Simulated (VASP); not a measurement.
Write the native input for VASP 6.6.1 that does the following.

| Item | Value |
| --- | --- |
| Task | single point |
| Functional | revPBE |
| Potentials or basis | VASP PAW PBE potentials, release 64 (Ta_pv, Sb) |
| Cutoff | 500 eV |
| k mesh | 5 × 5 × 5 |
| Occupations | fermi-dirac, width 0.1 eV |
| Spin | non-collinear spin, zero start, spin-orbit coupling |
| Starting moments | [[0.0, 0.0, 0.0], [0.0, 0.0, 0.0]] μB |
| Hubbard terms | Ta d U = 2.0 eV |
| Dipole correction | no |
| Further INCAR settings | ALGO = Normal; EDIFF = 1e-06; NBANDS = 28 |

The structure of TaSb lies in POSCAR:

```
TaSb
1.0
    0.0000000000      2.8719400000      2.8719400000
    2.8719400000      0.0000000000      2.8719400000
    2.8719400000      2.8719400000      0.0000000000
Ta Sb
1 1
Direct
    0.0000000000      0.0000000000      0.0000000000
    0.5000000000      0.5000000000      0.5000000000
```

These files were run (other wordings do the same):

INCAR

```
PREC = Accurate
ENCUT = 500
EDIFF = 1E-6
ISMEAR = -1
SIGMA = 0.1
LREAL = F
LASPH = T
NELM = 200
ALGO = Normal
ISIF = 2
LWAVE = F
LCHARG = T
MAGMOM = 0 0 0 0 0 0
LORBIT = 11
LSORBIT = T
GGA_COMPAT = F
LORBMOM = T
LMAXMIX = 4
LDAU = T
LDAUTYPE = 2
LDAUL = 2 -1
LDAUU = 2 0
LDAUJ = 0 0
LDAUPRINT = 1
GGA = RE
LVHAR = T
NBANDS = 28
```

KPOINTS

```
Automatic mesh
0
Gamma
  5 5 5
```

Potentials or basis: VASP PAW PBE potentials, release 64 (Ta_pv, Sb).

The run is started by

```console
$ cat potpaw_PBE.64/Ta_pv/POTCAR potpaw_PBE.64/Sb/POTCAR > POTCAR
$ mpirun -np 1 vasp_ncl > vasp.out
```

Results of the run:

```yaml
Pressure: -0.6 GPa
Net_moment: 0.00 μB per cell
Valence_electrons_inside_the_program's_atomic_spheres: Ta 8.62; Sb 2.55
```

Caveat: the k points lie up to 0.38 Å⁻¹ apart; the PAW data sets were made with another functional, which shifts forces and pressure a little; the U is typed as a test and isn't derived for this compound.

Wall time 97 s on 1 thread of Intel Xeon 8481C, on a shared host, peak memory 0.28 GiB.
